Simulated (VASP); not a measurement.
# Nd3Si2I (Immm) in VASP: single point with PBE

Aim: the single point of Nd3Si2I with PBE.

All numbers are computed with VASP 6.6.1; they aren't measurements. Logs are shortened: lines on timing, memory, paths and dates and some standing lists are left out, and cuts for length are marked.

### Step 1. The cell of the first run

It takes space group Immm (No. 71, orthorhombic). The conventional cell has a = 5.675 Å, b = 5.834 Å, c = 12.701 Å, α = 90.00°, β = 90.00°, γ = 90.00°. Nd (site symmetry mmm) has 2 Si at 2.84 Å and 2 I at 2.92 Å and 2 Nd at 3.56 Å within 3.7 Å. Within 3.7 Å of Nd (site symmetry mm2) lie 1 Si at 2.79 Å and 1 Nd at 3.56 Å. Si (site symmetry mmm) has 2 Nd at 2.79 Å and 2 I at 2.84 Å and 2 Si at 2.92 Å within 3.7 Å. Within 3.7 Å of Si (site symmetry mmm) lie 2 Nd at 2.84 Å and 2 Si at 2.92 Å. I (site symmetry mmm) has 2 Si at 2.84 Å and 2 Nd at 2.92 Å within 3.7 Å.

The cell was generated, and may not be a known phase.

### Step 2. Single point, PBE

INCAR reads:

```
  PREC = Accurate
  ENCUT = 500
  EDIFF = 1E-6
  ISMEAR = 0
  SIGMA = 0.15
  LREAL = F
  LASPH = T
  NELM = 200
  ALGO = Normal
  ISIF = 2
  LWAVE = F
  LCHARG = F
  GGA = PE
  NBANDS = 33
  GGA_COMPAT = F
  LMAXMIX = 6
```

KPOINTS reads:

```
Automatic mesh
0
Gamma
  3 3 3
```

POSCAR reads:

```
Nd3Si2I
1.0
   -2.9168169170      2.8375806483      6.3502681222
    2.9168169170     -2.8375806483      6.3502681222
    2.9168169170      2.8375806483     -6.3502681222
Nd Si I
3 2 1
Direct
    0.0000000000      0.5000000000      0.5000000000
    0.7194127583      0.2194127583      0.5000000000
    0.2805872417      0.7805872417      0.5000000000
    0.5000000000      0.0000000000      0.5000000000
    0.5000000000      0.5000000000      0.0000000000
    0.0000000000      0.0000000000      0.0000000000
```

Potentials or basis: VASP PAW PBE potentials, release 64 (Nd_3, Si, I), 4f in core.

The run is started by

```
$ cat potpaw_PBE.64/Nd_3/POTCAR potpaw_PBE.64/Si/POTCAR potpaw_PBE.64/I/POTCAR > POTCAR
$ mpirun -np 1 vasp_std > vasp.out
```

OUTCAR:

```text
PREC = Accurate
   ENCUT = 500
   EDIFF = 1E-6
   ISMEAR = 0
   LREAL = F
   LASPH = T
   NELM = 200
   ISIF = 2
   GGA = PE

 ion  position               nearest neighbor table
   1  0.000  0.500  0.500-   5 2.84   5 2.84   6 2.92   6 2.92   2 3.56   3 3.56
   2  0.719  0.219  0.500-   4 2.79   1 3.56
   3  0.281  0.781  0.500-   4 2.79   1 3.56
   4  0.500  0.000  0.500-   2 2.79   3 2.79   6 2.84   6 2.84   5 2.92   5 2.92
   5  0.500  0.500  0.000-   1 2.84   1 2.84   4 2.92   4 2.92
   6  0.000  0.000  0.000-   4 2.84   4 2.84   1 2.92   1 2.92

  LATTYP: Found a body centered orthorhombic cell.
 ALAT       =     5.6751612966
 B/A-ratio  =     1.0279238825
 C/A-ratio  =     2.2379163482

  Lattice vectors:

 A1 = (   2.9168169170,  -2.8375806483,  -6.3502681222)
 A2 = (  -2.9168169170,   2.8375806483,  -6.3502681222)
 A3 = (   2.9168169170,   2.8375806483,   6.3502681222)

Analysis of symmetry for initial positions (statically):
=====================================================================
 Subroutine PRICEL returns:
 Original cell was already a primitive cell.

 Routine SETGRP: Setting up the symmetry group for a
 body centered orthorhombic supercell.

 Subroutine GETGRP returns: Found  8 space group operations
 (whereof  8 operations were pure point group operations)
 out of a pool of  8 trial point group operations.

The static configuration has the point symmetry D_2h.

Analysis of symmetry for dynamics (positions and initial velocities):
=====================================================================
 Subroutine PRICEL returns:
 Original cell was already a primitive cell.

 Routine SETGRP: Setting up the symmetry group for a
 body centered orthorhombic supercell.

 Subroutine GETGRP returns: Found  8 space group operations
 (whereof  8 operations were pure point group operations)
 out of a pool of  8 trial point group operations.

The dynamic configuration has the point symmetry D_2h.

 Subroutine INISYM returns: Found  8 space group operations
 (whereof  8 operations are pure point group operations),
 and found     1 'primitive' translations

----------------------------------------------------------------------------------------

[... 82 lines left out ...]
   NELM   =    200;   NELMIN=  2; NELMDL= -5     # of ELM steps
   EDIFF  = 0.1E-05   stopping-criterion for ELM
   LREAL  =      F    real-space projection
   EDIFFG = 0.1E-04   stopping-criterion for IOM
   NSW    =      0    number of steps for IOM
   IBRION =     -1    ionic relax: 0-MD 1-quasi-New 2-CG
   NFREE  =      0    steps in history (QN), initial steepest desc. (CG)
   ISIF   =      2    stress and relaxation
   ISYM   =      2    0-nonsym 1-usesym 2-fastsym
   POTIM  = 0.5000    time-step for ionic-motion
   TEBEG  =    0.0;   TEEND  =   0.0 temperature during run
   PSTRESS=    0.0 pullay stress
   NELECT =      48.0000    total number of electrons
   NUPDOWN=      -1.0000    fix difference up-down
   EMIN   =  10.00;   EMAX   =-10.00  energy-range for DOS
   EFERMI =   0.00;   METHOD = LEGACY
   ISMEAR =     0;   SIGMA  =   0.15  broadening in eV -4-tet -1-fermi 0-gaus
   EFERMI_NEDOS =   21; number of points for ismear=-14 and -15
   IALGO  =     38    algorithm
   IMIX   =      4    mixing-type and parameters
     AMIX     =   0.40;   BMIX     =  1.00
     AMIX_MAG =   1.60;   BMIX_MAG =  1.00
  volume/ion in A,a.u.               =      35.04       236.46
  Fermi-wavevector in a.u.,A,eV,Ry     =   1.000581  1.890823 13.621631  1.001162
  Thomas-Fermi vector in A             =   2.132946
   LORBIT       =      0    0 simple, 1 ext, 2 COOP (PROOUT), +10 PAW based schemes
   GGA     = PE    functional components
   LHFCALC =     F    Hartree Fock is set to
   AEXX    =    0.0000 exact exchange contribution
   IVDW    =     0    specifies the selected vdW correction
   LEPSILON=     F    determine dielectric tensor
   LRPA    =     F    only Hartree local field effects (RPA)
 non-spin polarized calculation
 Gauss-broadening in eV      SIGMA  =   0.15
  energy-cutoff  :      500.00
  volume of cell :      210.24
 maximum number of plane-waves:      5363
   NGX = 27   NGY = 27   NGZ = 27

 number of electron      48.0000000 magnetization

 Free energy of the ion-electron system (eV)
  ---------------------------------------------------
  ext. energy  EPLUGINS =         0.00000000
  ---------------------------------------------------
  free energy    TOTEN  =       -24.23792394 eV

  energy without entropy =      -24.15688767  energy(sigma->0) =      -24.19740581

 E-fermi :   3.7873     XC(G=0):  -8.8431

 val. band max:        3.7722272894   @ k =   0.3333   0.3333   0.0000
 cond. band min:       3.7879673409   @ k =  -0.3333  -0.3333   0.3333
 fundamental gap:      0.0157400515
 Fermi energy:         3.7872834672

 k-point     1 :       0.0000    0.0000    0.0000
  band No.  band energies     occupation
      1     -35.0313      2.00000
      2     -35.0148      2.00000
      3     -34.1688      2.00000
      4     -16.2241      2.00000
      5     -16.1735      2.00000
      6     -16.1687      2.00000
[... 277 lines left out ...]
     32       6.1099      0.00000
     33       6.3825      0.00000

------------------------ aborting loop because EDIFF is reached ----------------------------------------

  FORCE on cell =-STRESS in cart. coord.  units (eV):
  Direction    XX          YY          ZZ          XY          YZ          ZX
  --------------------------------------------------------------------------------------
  -------------------------------------------------------------------------------------
  Total        0.0191020      0.0961750      0.2470031      0.0000000      0.0000000      0.0000000
  in kB        0.1455728      0.7329314      1.8823638      0.0000000      0.0000000      0.0000000
  external PRESSURE =       0.9202893 kB  Pullay stress =       0.0000000 kB

 VOLUME and BASIS-vectors are now :
 -----------------------------------------------------------------------------
  energy-cutoff  :      500.00
  volume of cell :      210.24
      direct lattice vectors                 reciprocal lattice vectors
    -2.916816917  2.837580648  6.350268122     0.000000000  0.176206446  0.078736833
     2.916816917 -2.837580648  6.350268122     0.171419741  0.000000000  0.078736833
     2.916816917  2.837580648 -6.350268122     0.171419741  0.176206446  0.000000000

 POSITION                                       TOTAL-FORCE (eV/Angst)
 -----------------------------------------------------------------------------------
      2.91682      0.00000      0.00000        -0.000000      0.000000      0.000000
      0.00000      2.83758      2.78666         0.000000      0.000000      0.070077
      2.91682      0.00000      3.56361        -0.000000     -0.000000     -0.070077
      0.00000      2.83758      0.00000        -0.000000      0.000000     -0.000000
      0.00000      0.00000      6.35027        -0.000000      0.000000     -0.000000
      0.00000      0.00000      0.00000        -0.000000      0.000000      0.000000
 -----------------------------------------------------------------------------------
    total drift:                                0.000000      0.000000     -0.000000

  FREE ENERGIE OF THE ION-ELECTRON SYSTEM (eV)
  ---------------------------------------------------
  free  energy   TOTEN  =       -24.2379239423 eV

  energy  without entropy=      -24.1568876694  energy(sigma->0) =      -24.19740581
```

OSZICAR:

```text
N       E                     dE             d eps       ncg     rms          rms(c)
DAV:   1     0.337462194909E+03    0.33746E+03   -0.19930E+04   528   0.121E+03
DAV:   2     0.628126328929E-01   -0.33740E+03   -0.32471E+03   610   0.297E+02
DAV:   3    -0.242321859153E+02   -0.24295E+02   -0.23786E+02   852   0.615E+01
DAV:   4    -0.260190497283E+02   -0.17869E+01   -0.17740E+01   856   0.155E+01
DAV:   5    -0.260784480965E+02   -0.59398E-01   -0.59360E-01   792   0.264E+00    0.106E+01
DAV:   6    -0.244690829415E+02    0.16094E+01   -0.72537E+00   703   0.884E+00    0.621E+00
DAV:   7    -0.242754284685E+02    0.19365E+00   -0.11858E+00   701   0.396E+00    0.406E+00
DAV:   8    -0.242390774168E+02    0.36351E-01   -0.17924E-01   736   0.203E+00    0.137E+00
DAV:   9    -0.242379874166E+02    0.10900E-02   -0.27732E-02   824   0.692E-01    0.509E-01
DAV:  10    -0.242378540343E+02    0.13338E-03   -0.26950E-03   720   0.211E-01    0.152E-01
DAV:  11    -0.242378886339E+02   -0.34600E-04   -0.35989E-04   728   0.952E-02    0.584E-02
DAV:  12    -0.242379241245E+02   -0.35491E-04   -0.65356E-05   728   0.450E-02    0.105E-02
DAV:  13    -0.242379239423E+02    0.18213E-06   -0.60693E-06   672   0.118E-02
   1 F= -.24237924E+02 E0= -.24197406E+02  d E =-.810363E-01
```

Run time: 47 s. Hardware: 1 thread of Intel Xeon 6975P-C (Granite Rapids), shared host; peak memory 0.44 GiB.

What came out:

```yaml
Free_energy: -24.2379 eV
Pressure: 0.1 GPa
Largest_force: 0.070 eV/Å
Band_gap_on_the_k_mesh: zero (bands 24 and 25 overlap by 0.35 eV)
```

Forces in eV/Å, atoms in the order of the input:
```
Nd   0.000  0.000  0.000
Nd   0.000  0.000  0.070
Nd   0.000  0.000 -0.070
Si   0.000  0.000  0.000
Si   0.000  0.000  0.000
I    0.000  0.000  0.000
```

Stress tensor (GPa, compression positive):
```
0.01 0.00 0.00
0.00 0.07 0.00
0.00 0.00 0.19
```

Caveat: the k points lie up to 0.40 Å⁻¹ apart; spin-orbit coupling is left out, which moves the levels of the heavy elements; the 4f electrons are frozen in the core, so they carry no moment and show no levels; the run has no spin polarisation. Spin polarisation is off, so any magnetic state and its effect on volume and gap are missing.
